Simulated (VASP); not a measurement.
Input of a VASP 6.6.1 run:

File INCAR:

```
  PREC = Accurate
  ENCUT = 520
  EDIFF = 1E-6
  ISMEAR = -1
  SIGMA = 0.1
  LREAL = F
  LASPH = T
  NELM = 100
  ALGO = Normal
  ISIF = 2
  LWAVE = F
  LCHARG = F
  LDIPOL = T
  IDIPOL = 3
  DIPOL = 0.5 0.5 0.500
  GGA = CA
  EFIELD = -0.5
  NBANDS = 24
```

Contents of KPOINTS:

```
regular mesh
0
Gamma
  15 15 1
```

POSCAR

```
Ta
1.0
    2.8181880382      0.0000000000      0.0000000000
   -0.9393960127      2.6570131632      0.0000000000
    0.0000000000      0.0000000000     20.6021000000
Ta
3
Direct
    0.0000000000      0.0000000000      0.3918156972
    0.5000000000      0.5000000000      0.4999999802
    0.0000000000      0.0000000000      0.6081843226
```

Potentials or basis: VASP PAW LDA potentials, release 64 (Ta_pv).

Command:

```bash
$ cat potpaw_LDA.64/Ta_pv/POTCAR > POTCAR
$ mpirun -np 1 vasp_std > vasp.out
```

(1) What does it give for the band gap on the k mesh?

(2) Predict the largest force.

## Answers

(1) zero (an odd number of electrons rules out a gap without spin polarisation).

(2) 0.081 eV/Å.

Caveat: spin-orbit coupling is left out, which moves the levels of the heavy elements.

Cost: the LDA single point behind this (3 atoms in its input) needed 6.5 min on one MPI rank of Intel Xeon Platinum 8259CL (Skylake/Cascade Lake). The host was shared with other jobs, which can slow a run.
